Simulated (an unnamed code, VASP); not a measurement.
## Two plane-wave programs on CsCl

```
CELL_PARAMETERS angstrom
3.79316 0.00000 0.00000
0.00000 3.79316 0.00000
0.00000 0.00000 3.95808
ATOMIC_POSITIONS crystal
Cs 0.00000 0.00000 0.00000
Cl 0.50000 0.50000 0.50000
```

Change from the starting cell: strain -0.080 along x and y, -0.040 along z, atoms carried along.

Alike in both runs: task single point; functional r2SCAN; k mesh 6 × 6 × 6; occupations gaussian, width 0.05 eV; no spin polarisation.

|  | VASP | unnamed code |
| --- | --- | --- |
| version | VASP 6.6.1 | unnamed code |
| potentials or method | VASP PAW PBE potentials, release 64 (Cs_sv, Cl) | scalar-relativistic, plane waves, PAW |
| plane-wave cutoff (eV) | 550 | 500 |
| valence electrons in the cell | 16 | 16 |

```tsv
	VASP	unnamed code	unnamed code less VASP
gap on the k mesh at the Fermi level (eV)	5.44	5.44	+0.009
least direct gap on the mesh (eV)	5.44	5.44	+0.009
pressure (GPa)	7.2	7.1	-0.14
traceless stress, the component that is largest in VASP (GPa)	-0.94	-0.93	+0.007
```

VASP's potentials were made for PBE, not for r2SCAN. The functional is the same, so the differences come from potentials, cutoffs and numerics.

Spin-orbit coupling is off throughout.

Cost of the runs:

|  | VASP | unnamed code |
| --- | --- | --- |
| wall time | not given | 5.5 s |
| run on | 1 core | 1 thread |
| processor | Intel Xeon 8259CL | Arm Neoverse V1 |
| launch command | `mpirun -np 1 vasp_std > vasp.out` | `dft run input.yaml --threads 1 --pin off --max-ram 2560MiB --backend cpu --events-out ev --progress --plain --runs-dir out` |

Each run was timed once on a host shared with other jobs, which can slow it. A time includes anything else that the run computed. The unnamed code was a development build. These times show the scale of the cost.
